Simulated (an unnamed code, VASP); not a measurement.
**InSe2: VASP beside the unnamed code**

```xyz
6
Lattice="3.8949 0.0000 0.0000 0.0000 3.8949 0.0000 0.0000 0.0000 9.6262" Properties=species:S:1:pos:R:3 pbc="T T T"
In    0.0000    1.9474    6.8006
In    1.9474    0.0000    2.8256
Se    0.0000    1.9474    3.5252
Se    1.9474    0.0000    6.1010
Se    0.0000    0.0000    0.0000
Se    1.9474    1.9474    0.0000
```

Alike in both runs: task relaxation of cell and atoms; functional PBE; k mesh 1 × 1 × 1; occupations gaussian, width 0.1 eV; no spin polarisation.

```csv
,VASP,unnamed code
version,VASP 6.6.1,unnamed code
potentials or method,"VASP PAW PBE potentials, release 64 (In_d, Se), cutoff 600 eV","scalar-relativistic, plane waves, PAW"
valence electrons in the cell,50,90
```

|  | VASP | unnamed code | unnamed code less VASP |
| --- | --- | --- | --- |
| gap on the k mesh at the Fermi level, each at its own relaxed structure (eV) | 0.77 | 0.78 | +0.009 |
| relaxed volume (Å³/atom) | 33.70 | 33.87 | +0.170 |
| relaxed cell length with the largest relative difference (Å) | 11.028 | 11.091 | +0.0626 |

VASP's potentials hold 50 valence electrons a cell and the unnamed code's 90, so a difference there can come from the potentials and not from the codes.

The k mesh is coarse, so the values compare programs but aren't converged. Noted on VASP's run: the volume moved by over 15 %.

Cost of the runs:

- unnamed code: 17 s of wall time on 1 thread of an Intel Xeon at 2.7 GHz, started by `dft run input.yaml --threads 1 --pin off --max-ram 2560MiB --backend cpu --events-out ev --progress --plain --runs-dir out`.

Each run was timed once on a shared host, so it is rough. The unnamed code's time covers its whole relaxation, of 14 steps. The unnamed code was a development build.
